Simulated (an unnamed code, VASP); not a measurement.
C: VASP beside the unnamed code

The input INCAR:

```
PREC     = Accurate       # precision mode
ENCUT    = 520            # plane-wave cutoff, eV
EDIFF    = 1E-7           # SCF threshold, eV
ISMEAR   = 0              # smearing method
SIGMA    = 0.01           # smearing width, eV
LREAL    = False          # projectors in reciprocal space
LASPH    = True           # aspherical terms in the spheres
NELM     = 60             # most SCF steps
ALGO     = Normal         # electronic algorithm
ISIF     = 2              # what is computed and relaxed
LWAVE    = False          # write WAVECAR
LCHARG   = False          # write CHGCAR
NBANDS   = 36             # bands
```

The input KPOINTS:

```
Automatic mesh
0
Gamma
  18 18 2
```

File POSCAR:

```
C
1.0
    2.4448076995      0.0000000000      0.0000000000
   -1.2224038498      2.1172655752      0.0000000000
    0.0000000000      0.0000000000     20.7271082460
C
12
Direct
    0.0000000000      0.0000000000      0.9196873279
    0.3333333333      0.6666666667      0.9196612247
    0.0000000000      0.0000000000      0.7470054420
    0.3333333333      0.6666666667      0.7469793388
    0.6666666667      0.3333333333      0.2530206612
    0.0000000000      0.0000000000      0.2529945580
    0.6666666667      0.3333333333      0.0803387753
    0.0000000000      0.0000000000      0.0803126721
    0.3333333333      0.6666666667      0.5863539946
    0.6666666667      0.3333333333      0.5863278913
    0.3333333333      0.6666666667      0.4136721087
    0.6666666667      0.3333333333      0.4136460054
```

Input for the unnamed code:

```yaml
crystal:
  lattice:
    - [2.4448076995, 0.0, 0.0]
    - [-1.2224038498, 2.1172655752, 0.0]
    - [0.0, 0.0, 20.727108246]
  atoms:
    - { symbol: C, position: [0.0, 0.0, 0.9196873279] }
    - { symbol: C, position: [0.3333333333, 0.6666666667, 0.9196612247] }
    - { symbol: C, position: [0.0, 0.0, 0.747005442] }
    - { symbol: C, position: [0.3333333333, 0.6666666667, 0.7469793388] }
    - { symbol: C, position: [0.6666666667, 0.3333333333, 0.2530206612] }
    - { symbol: C, position: [0.0, 0.0, 0.252994558] }
    - { symbol: C, position: [0.6666666667, 0.3333333333, 0.0803387753] }
    - { symbol: C, position: [0.0, 0.0, 0.0803126721] }
    - { symbol: C, position: [0.3333333333, 0.6666666667, 0.5863539946] }
    - { symbol: C, position: [0.6666666667, 0.3333333333, 0.5863278913] }
    - { symbol: C, position: [0.3333333333, 0.6666666667, 0.4136721087] }
    - { symbol: C, position: [0.6666666667, 0.3333333333, 0.4136460054] }
basis:
  ecutwfc: 420
kpoints:
  mp_grid: { grid: [18, 18, 2] }
  band_path: { path: [VBM, CBM], npoints: 2 }
hamiltonian:
  xc: lda
scf:
  occupations: { method: gaussian, width: 0.01 }
output:
  forces: true
  stress: true
  eigenvalues: true
checkpoint:
  read: start.run
  write: ck
  compress: false
  write_wavefunctions: false
  write_every: 100000
```

Alike in both runs: task single point; functional LDA; k mesh 18 × 18 × 2; occupations gaussian, width 0.01 eV; no spin polarisation.

```csv
,VASP,unnamed code
version,VASP 6.6.1,unnamed code
potentials or method,"VASP PAW LDA potentials, release 64 (C)","scalar-relativistic, plane waves, PAW"
plane-wave cutoff (eV),520,420
valence electrons in the cell,48,48
```

|  | VASP | unnamed code | unnamed code less VASP |
| --- | --- | --- | --- |
| gap on the k mesh at the Fermi level (eV) | 0.23 | 0.23 | -0.001 |
| least direct gap on the mesh (eV) | 0.23 | 0.23 | 0.000 |
| pressure (GPa) | 0.8 | 0.0 | -0.78 |
| traceless stress, the component that is largest in VASP (GPa) | -0.94 | -0.03 | +0.905 |

LDA's correlation is that of Perdew and Zunger in VASP and of Perdew and Wang (1992) in the unnamed code. The unnamed code's warnings: band edges overlap.

Run times:

- unnamed code: 91 s of wall time on 1 thread of an Arm Neoverse V1, started by `dft run input.yaml --threads 1 --pin off --max-ram 2560MiB --backend cpu --events-out ev --progress --plain --runs-dir out`.

Each time is that of a single run on a shared host, so it is rough. A run may also have computed things that aren't shown. The unnamed code was a development build.
